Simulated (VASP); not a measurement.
# LiF: relaxation of cell and atoms with LDA

LiF:

```
Li F
1.0
     0.00000    1.95445    1.95445
     1.95445    0.00000    1.95445
     1.95445    1.95445    0.00000
Li F
1 1
Direct
  0.00000 0.00000 0.00000
  0.50000 0.50000 0.50000
```

```json
{"Program": "VASP 6.6.1", "Task": "relaxation of cell and atoms", "Functional": "LDA", "Potentials or basis": "VASP PAW LDA potentials, release 64 (Li_sv, F)", "Cutoff": "750 eV", "k mesh": "10 × 10 × 10", "Occupations": "gaussian, width 0.02 eV", "Spin": "no spin polarisation", "Dipole correction": "no", "Further INCAR settings": "ALGO = Normal; EDIFF = 1e-07; IBRION = 2; EDIFFG = -0.005; NSW = 100; ISIF = 3"}
```

* Relaxed volume: 7.42 Å³/atom
* Relaxed cell: a = 2.758 Å, b = 2.758 Å, c = 2.758 Å, α = 60.00°, β = 60.00°, γ = 60.00°
* Space group after relaxing (to 0.1 Å): Fm-3m (No. 225)
* Energy gained by relaxing: 0.1 meV/atom
* Ionic steps: 4
* Pressure after relaxing: 0.0 GPa
* Band gap on the k mesh: 9.74 eV

The path:
| step | energy change (eV) | largest force (eV/Å) | pressure (GPa) | volume (Å³) |
| --- | --- | --- | --- | --- |
| 1 | 0.0000 | 0.0000 | -0.56 | 14.93 |
| 2 | -0.0001 | 0.0000 | -0.21 | 14.88 |
| 3 | -0.0001 | 0.0000 | 0.12 | 14.82 |
| 4 | -0.0002 | 0.0000 | 0.01 | 14.84 |

Final structure:
```cif
data_structure
_symmetry_space_group_name_H-M 'P 1'
_symmetry_Int_Tables_number 1
_cell_length_a 2.7584
_cell_length_b 2.7584
_cell_length_c 2.7584
_cell_angle_alpha 60.000
_cell_angle_beta 60.000
_cell_angle_gamma 60.000
_cell_volume 14.84
loop_
_atom_site_label
_atom_site_type_symbol
_atom_site_fract_x
_atom_site_fract_y
_atom_site_fract_z
_atom_site_occupancy
Li1 Li 0.00000 0.00000 0.00000 1
F1 F 0.50000 0.50000 0.50000 1
```

Levels at points of the mesh, in eV from the valence-band top:
```tsv
k point	band 1	band 2	band 3	band 4	band 5	band 6	band 7	band 8	band 9
(0.00, 0.00, 0.00)	-39.57	-19.85	0.00	0.00	0.00	9.74	24.72	24.72	24.72
(0.50, 0.00, 0.00)	-39.46	-19.32	-2.89	-0.27	-0.27	10.88	17.53	19.17	19.17
(0.50, 0.50, 0.00)	-39.44	-18.95	-3.56	-1.19	-1.19	15.34	16.48	18.32	20.90
```

Wall time 32 s on 1 thread of Intel Xeon 8481C, with other jobs on the host, peak memory 0.14 GiB.

A k mesh can miss the band edges. Zero-point motion and thermal expansion aren't in these numbers.
